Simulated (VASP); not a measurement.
# BAs (Pm-3m) in VASP: further runs, part 2 of 2

VASP 6.6.1. Earlier steps stand in the parts before.

### 5 Single point, PBE-based screened hybrid with 25 % exact exchange

This run uses another cell than the first one, of 12.63 Å³/atom.

Input file POSCAR:

```
BAs
1.0
    2.9343700000      0.0000000000      0.0000000000
    0.0000000000      2.9343700000      0.0000000000
    0.0000000000      0.0000000000      2.9343700000
B As
1 1
Direct
    0.5000000000      0.5000000000      0.5000000000
    0.0000000000      0.0000000000      0.0000000000
```

Input file INCAR.step1:

```
SYSTEM = BAs
PREC = Accurate ; ENCUT = 520
EDIFF = 1E-5 ; ISMEAR = -1
SIGMA = 0.05 ; LREAL = .False.
LASPH = .True. ; NELM = 100
ALGO = Normal ; ISIF = 2
LWAVE = .True. ; LCHARG = .False.
GGA = PE ; NBANDS = 11
```

Input file INCAR.step2:

```
SYSTEM = BAs
PREC = Accurate ; ENCUT = 520
EDIFF = 1E-6 ; ISMEAR = -1
SIGMA = 0.05 ; LREAL = .False.
LASPH = .True. ; NELM = 100
ALGO = Normal ; ISIF = 2
LWAVE = .False. ; LCHARG = .False.
GGA = PE ; LHFCALC = .True.
AEXX = 0.25 ; HFSCREEN = 0.3
PRECFOCK = Normal ; ISTART = 1
NBANDS = 11
```

Input file KPOINTS:

```
Automatic mesh
0
Gamma
  5 5 5
  0 0 0
```

Potentials or basis: VASP PAW PBE potentials, release 64 (B, As).

On the command line:

```sh
$ cat potpaw_PBE.64/B/POTCAR potpaw_PBE.64/As/POTCAR > POTCAR
$ cp INCAR.step1 INCAR
$ mpirun -np 1 vasp_std > vasp.out
$ cp INCAR.step2 INCAR
$ mpirun -np 1 vasp_std > vasp.out
```

OUTCAR:

```text
SYSTEM = BAs
   PREC = Accurate
   ENCUT = 520
   EDIFF = 1E-6
   ISMEAR = -1
   LREAL = .False.
   LASPH = .True.
   NELM = 100
   ISIF = 2
   GGA = PE
   LHFCALC = .True.
   AEXX = 0.25
   HFSCREEN = 0.3
   PRECFOCK = Normal
   ISTART = 1

 ion  position               nearest neighbor table
   1  0.500  0.500  0.500-   2 2.54   2 2.54   2 2.54   2 2.54   2 2.54   2 2.54   2 2.54   2 2.54

   2  0.000  0.000  0.000-   1 2.54   1 2.54   1 2.54   1 2.54   1 2.54   1 2.54   1 2.54   1 2.54

  LATTYP: Found a simple cubic cell.
 ALAT       =     2.9343700000

  Lattice vectors:

 A1 = (   2.9343700000,   0.0000000000,   0.0000000000)
 A2 = (   0.0000000000,   2.9343700000,   0.0000000000)
 A3 = (   0.0000000000,   0.0000000000,   2.9343700000)

Analysis of symmetry for initial positions (statically):
=====================================================================
 Subroutine PRICEL returns:
 Original cell was already a primitive cell.

 Routine SETGRP: Setting up the symmetry group for a
 simple cubic supercell.

 Subroutine GETGRP returns: Found 48 space group operations
 (whereof 48 operations were pure point group operations)
 out of a pool of 48 trial point group operations.

The static configuration has the point symmetry O_h .

Analysis of symmetry for dynamics (positions and initial velocities):
=====================================================================
 Subroutine PRICEL returns:
 Original cell was already a primitive cell.

 Routine SETGRP: Setting up the symmetry group for a
 simple cubic supercell.

 Subroutine GETGRP returns: Found 48 space group operations
 (whereof 48 operations were pure point group operations)
 out of a pool of 48 trial point group operations.

The dynamic configuration has the point symmetry O_h .

 Subroutine INISYM returns: Found 48 space group operations
 (whereof 48 operations are pure point group operations),
 and found     1 'primitive' translations

----------------------------------------------------------------------------------------

                                     Primitive cell

  volume of cell :      25.2665

  direct lattice vectors                    reciprocal lattice vectors
     2.934370000  0.000000000  0.000000000     0.340788653  0.000000000  0.000000000
     0.000000000  2.934370000  0.000000000     0.000000000  0.340788653  0.000000000
     0.000000000  0.000000000  2.934370000     0.000000000  0.000000000  0.340788653

  length of vectors
     2.934370000  2.934370000  2.934370000     0.340788653  0.340788653  0.340788653

  position of ions in fractional coordinates (direct lattice)
     0.500000000  0.500000000  0.500000000
     0.000000000  0.000000000  0.000000000

  ion indices of the primitive-cell ions
   primitive index   ion index
                 1           1
                 2           2

----------------------------------------------------------------------------------------
[... 38 lines left out ...]
   number of dos      NEDOS =    301   number of ions     NIONS =      2
   total plane-waves  NPLWV =  13824
   dimension x,y,z NGX =    24 NGY =   24 NGZ =   24
   dimension x,y,z NGXF=    48 NGYF=   48 NGZF=   48
   ions per type =               1   1
   NGX,Y,Z   is equivalent  to a cutoff of  13.60, 13.60, 13.60 a.u.
   NGXF,Y,Z  is equivalent  to a cutoff of  27.19, 27.19, 27.19 a.u.
 SYSTEM =  BAs
   PREC   = accura    normal or accurate (medium, high low for compatibility)
   ISTART =      1    job   : 0-new  1-cont  2-samecut
   ICHARG =      0    charge: 1-file 2-atom 10-const
   ISPIN  =      1    spin polarized calculation?
   LNONCOLLINEAR =      F non collinear calculations
   LSORBIT =      F    spin-orbit coupling
   LASPH  =      T    aspherical Exc in radial PAW
   ENCUT  =  520.0 eV  38.22 Ry    6.18 a.u.   5.46  5.46  5.46*2*pi/ulx,y,z
   NELM   =    100;   NELMIN=  2; NELMDL=  0     # of ELM steps
   EDIFF  = 0.1E-05   stopping-criterion for ELM
   LREAL  =      F    real-space projection
   EDIFFG = 0.1E-04   stopping-criterion for IOM
   NSW    =      0    number of steps for IOM
   IBRION =     -1    ionic relax: 0-MD 1-quasi-New 2-CG
   NFREE  =      0    steps in history (QN), initial steepest desc. (CG)
   ISIF   =      2    stress and relaxation
   ISYM   =      3    0-nonsym 1-usesym 2-fastsym
   POTIM  = 0.5000    time-step for ionic-motion
   TEBEG  =    0.0;   TEEND  =   0.0 temperature during run
   PSTRESS=    0.0 pullay stress
   NELECT =       8.0000    total number of electrons
   NUPDOWN=      -1.0000    fix difference up-down
   EMIN   =  10.00;   EMAX   =-10.00  energy-range for DOS
   EFERMI =   0.00;   METHOD = LEGACY
   ISMEAR =    -1;   SIGMA  =   0.05  broadening in eV -4-tet -1-fermi 0-gaus
   EFERMI_NEDOS =   21; number of points for ismear=-14 and -15
   IALGO  =     38    algorithm
   IMIX   =      1    mixing-type and parameters
     AMIX     =   0.40;   BMIX     =  1.00
     AMIX_MAG =   1.60;   BMIX_MAG =  1.00
  volume/ion in A,a.u.               =      12.63        85.25
  Fermi-wavevector in a.u.,A,eV,Ry     =   1.115809  2.108574 16.939665  1.245030
  Thomas-Fermi vector in A             =   2.252417
   LORBIT       =      0    0 simple, 1 ext, 2 COOP (PROOUT), +10 PAW based schemes
   GGA     = PE    functional components
   LHFCALC =     T    Hartree Fock is set to
   PRECFOCK=normal    Normal, Fast or Accurate (Low or Medium for compatibility)
   ENCUT4O =  -1.0   cutoff for four orbital integrals eV
   NKREDX  =     1    reduce k-point grid by
   NKREDY  =     1    reduce k-point grid by
   NKREDZ  =     1    reduce k-point grid by
   AEXX    =    0.2500 exact exchange contribution
   HFSCREEN=    0.3000 screening length (either q_TF or 0.3 A-1)
   HFSCREENC=   0.3000 screening length for correlation (either q_TF or 0.3 A-1)
   ENCUTFOCK=  -1.0 apply spherical cutoff to Coloumb kernel
   IVDW    =     0    specifies the selected vdW correction
   LEPSILON=     F    determine dielectric tensor
   LRPA    =     F    only Hartree local field effects (RPA)
 non-spin polarized calculation
  energy-cutoff  :      520.00
  volume of cell :       25.27
 maximum number of plane-waves:       691
 NGX is ok and might be reduce to    24

 number of electron       8.0000000 magnetization

 Free energy of the ion-electron system (eV)
  ---------------------------------------------------
  ext. energy  EPLUGINS =         0.00000000
  ---------------------------------------------------
  free energy    TOTEN  =        -9.37317521 eV

  energy without entropy =       -9.36936696  energy(sigma->0) =       -9.37127108

 E-fermi :   7.3387     XC(G=0):  -9.5658

 val. band max:        7.1849393248   @ k =   0.4000   0.4000   0.2000
 cond. band min:       7.6031180399   @ k =   0.2000   0.2000   0.0000
 fundamental gap:      0.4181787151
 Fermi energy:         7.3386891190

 k-point     1 :       0.0000    0.0000    0.0000
  band No.  band energies     occupation
      1     -10.3285      2.00000
      2       6.1686      2.00000
      3       6.1686      2.00000
      4       6.1686      2.00000
      5       6.8822      1.99978
      6      13.1024      0.00000
      7      13.1025      0.00000
      8      17.4466      0.00000
      9      17.4466      0.00000
     10      17.4466      0.00000
     11      26.8793      0.00000
[... 113 lines left out ...]
 k-point    10 :       0.4000    0.4000    0.4000
  band No.  band energies     occupation
      1      -2.5083      2.00000
      2       1.5750      2.00000
      3       2.9388      2.00000
      4       2.9388      2.00000
      5       5.0388      2.00000
      6       6.7759      1.99997
      7       6.7759      1.99997
      8       9.4975      0.00000
      9      25.8678      0.00000
     10      26.8371      0.00000
     11      26.8372      0.00000

------------------------ aborting loop because EDIFF is reached ----------------------------------------

  FORCE on cell =-STRESS in cart. coord.  units (eV):
  Direction    XX          YY          ZZ          XY          YZ          ZX
  --------------------------------------------------------------------------------------
  -------------------------------------------------------------------------------------
  Total       -0.9649501     -0.9649501     -0.9649501      0.0000000      0.0000000     -0.0000000
  in kB      -61.1886419    -61.1886419    -61.1886419      0.0000000      0.0000000     -0.0000000
  external PRESSURE =     -61.1886419 kB  Pullay stress =       0.0000000 kB

 VOLUME and BASIS-vectors are now :
 -----------------------------------------------------------------------------
  energy-cutoff  :      520.00
  volume of cell :       25.27
      direct lattice vectors                 reciprocal lattice vectors
     2.934370000  0.000000000  0.000000000     0.340788653  0.000000000  0.000000000
     0.000000000  2.934370000  0.000000000     0.000000000  0.340788653  0.000000000
     0.000000000  0.000000000  2.934370000     0.000000000  0.000000000  0.340788653

 POSITION                                       TOTAL-FORCE (eV/Angst)
 -----------------------------------------------------------------------------------
      1.46718      1.46718      1.46718         0.000000      0.000000      0.000000
      0.00000      0.00000      0.00000         0.000000      0.000000      0.000000
 -----------------------------------------------------------------------------------
    total drift:                                0.000000      0.000000     -0.000000

  FREE ENERGIE OF THE ION-ELECTRON SYSTEM (eV)
  ---------------------------------------------------
  free  energy   TOTEN  =        -9.3731752074 eV

  energy  without entropy=       -9.3693669574  energy(sigma->0) =       -9.37127108
```

Run time: 90 s. Hardware: 1 thread of Intel Xeon 6975P-C (Granite Rapids), shared host; peak memory 0.24 GiB.

Results:

- Free energy: -9.3732 eV
- Pressure: -6.1 GPa
- Band gap on the k mesh: zero (bands 4 and 5 overlap by 3.97 eV)

Levels at points of the mesh, in eV from the Fermi level:
```tsv
k point	band 2	band 3	band 4	band 5	band 6	band 7
(0.00, 0.00, 0.00)	-1.17	-1.17	-1.17	-0.46	5.76	5.76
```

Caveat: the k points lie up to 0.43 Å⁻¹ apart, too coarse for converged energies and pressures of a metal; the PAW data sets were made with another functional, which shifts forces and pressure a little.

### 6 Single point, PBEsol-based screened hybrid with 25 % exact exchange

This run uses another cell than the first one, of 12.63 Å³/atom.

POSCAR is that of step 5.

Input file INCAR.step1:

```
PREC = Accurate ; ENCUT = 520
EDIFF = 1E-5 ; ISMEAR = -1
SIGMA = 0.05 ; LREAL = F
LASPH = T ; NELM = 60
ALGO = Normal ; ISIF = 2
LWAVE = T ; LCHARG = F
NBANDS = 11 ; GGA = PE
```

Input file INCAR.step2:

```
PREC = Accurate ; ENCUT = 520
EDIFF = 1E-6 ; ISMEAR = -1
SIGMA = 0.05 ; LREAL = F
LASPH = T ; NELM = 60
ALGO = Normal ; ISIF = 2
LWAVE = F ; LCHARG = F
GGA = PS ; LHFCALC = T
AEXX = 0.25 ; HFSCREEN = 0.207
PRECFOCK = Normal ; NBANDS = 11
ISTART = 1
```

Input file KPOINTS:

```
regular mesh
0
Gamma
  5 5 5
```

Potentials or basis: VASP PAW PBE potentials, release 64 (B, As).

On the command line:

```sh
$ cat potpaw_PBE.64/B/POTCAR potpaw_PBE.64/As/POTCAR > POTCAR
$ cp INCAR.step1 INCAR
$ mpirun -np 1 vasp_std > vasp.out
$ cp INCAR.step2 INCAR
$ mpirun -np 1 vasp_std > vasp.out
```

Wall time 84 s (1 thread of Intel Xeon 6975P-C (Granite Rapids), shared host); peak memory 0.24 GiB.

The run converged. Its results:

| Property | Result |
| --- | --- |
| Free energy | -10.2403 eV |
| Pressure | -8.7 GPa |
| Band gap on the k mesh | zero (bands 4 and 5 overlap by 4.08 eV) |

Levels at points of the mesh, in eV from the Fermi level:
```tsv
k point	band 2	band 3	band 4	band 5	band 6	band 7
(0.00, 0.00, 0.00)	-1.22	-1.22	-1.22	-0.39	5.88	5.88
```

Caveat: the k points lie up to 0.43 Å⁻¹ apart, too coarse for converged energies and pressures of a metal; the PAW data sets were made with another functional, which shifts forces and pressure a little.

### 7 Single point, r2SCAN0

This run uses another cell than the first one, of 12.63 Å³/atom.

POSCAR is that of step 6.

Input file INCAR.step1:

```
SYSTEM = BAs
ALGO = Normal ; EDIFF = 1E-5
ENCUT = 520 ; GGA = PE
ISIF = 2 ; ISMEAR = -1
LASPH = .TRUE. ; LCHARG = .FALSE.
LREAL = .FALSE. ; LWAVE = .TRUE.
NBANDS = 11 ; NELM = 60
PREC = Accurate ; SIGMA = 0.05
```

Input file INCAR.step2:

```
SYSTEM = BAs
AEXX = 0.25 ; ALGO = Normal
EDIFF = 1E-6 ; ENCUT = 520
ISIF = 2 ; ISMEAR = -1
ISTART = 1 ; LASPH = .TRUE.
LCHARG = .FALSE. ; LHFCALC = .TRUE.
LMIXTAU = .TRUE. ; LREAL = .FALSE.
LWAVE = .FALSE. ; METAGGA = R2SCAN
NBANDS = 11 ; NELM = 60
PREC = Accurate ; PRECFOCK = Normal
SIGMA = 0.05
```

Input file KPOINTS:

```
k-points
0
G
  5 5 5
  0 0 0
```

On the command line:

```sh
$ cat potpaw_PBE.64/B/POTCAR potpaw_PBE.64/As/POTCAR > POTCAR
$ cp INCAR.step1 INCAR
$ mpirun -np 1 vasp_std > vasp.out
$ cp INCAR.step2 INCAR
$ mpirun -np 1 vasp_std > vasp.out
```

It took 90 s on 1 thread of Intel Xeon 6975P-C (Granite Rapids), shared host; peak memory 0.15 GiB.

The run converged. Its results:

| Quantity | Value |
| --- | --- |
| Free energy | -18.4773 eV |
| Pressure | -7.5 GPa |
| Band gap on the k mesh | zero (bands 4 and 5 overlap by 4.93 eV) |

Levels at points of the mesh, in eV from the Fermi level:
| k point | band 1 | band 2 | band 3 | band 4 | band 5 | band 6 | band 7 | band 8 | band 9 |
| --- | --- | --- | --- | --- | --- | --- | --- | --- | --- |
| (0.00, 0.00, 0.00) | -18.60 | -1.33 | -1.33 | -1.33 | -0.33 | 6.72 | 6.72 | 11.45 | 11.45 |

Caveat: the k points lie up to 0.43 Å⁻¹ apart, too coarse for converged energies and pressures of a metal; the PAW data sets were made with another functional, which shifts forces and pressure a little.

### 8 The runs side by side

| level | cell | screening parameter | gap on the mesh (eV) | pressure (GPa) |
| --- | --- | --- | --- | --- |
| PBEsol-based screened hybrid with 25 % exact exchange | a = 2.862 Å, 2 atoms | 0.207 1/Å | none | -0.2 |
| PBE0 | a = 2.934 Å, 2 atoms | - | none | -7.1 |
| PBEsol-based global hybrid with 25 % exact exchange | a = 2.934 Å, 2 atoms | - | none | -9.3 |
| PBE-based screened hybrid with 25 % exact exchange | a = 2.934 Å, 2 atoms | 0.3 1/Å | none | -6.1 |
| PBEsol-based screened hybrid with 25 % exact exchange | a = 2.934 Å, 2 atoms | 0.207 1/Å | none | -8.7 |
| r2SCAN0 | a = 2.934 Å, 2 atoms | - | none | -7.5 |

Alike in all rows: task single point; potentials or basis VASP PAW PBE potentials, release 64 (B, As); no spin polarisation; k mesh 5 × 5 × 5; cutoff (eV) 520; smearing fermi-dirac 0.05 eV.

Caveats: all runs use coarse meshes; the PAW data sets were made with another functional, which shifts forces and pressure a little.

Total energies depend on the potentials used, so only differences within one code and one set of settings carry meaning.

The gap in the log of VASP goes by the Fermi energy; the results here count the filled bands.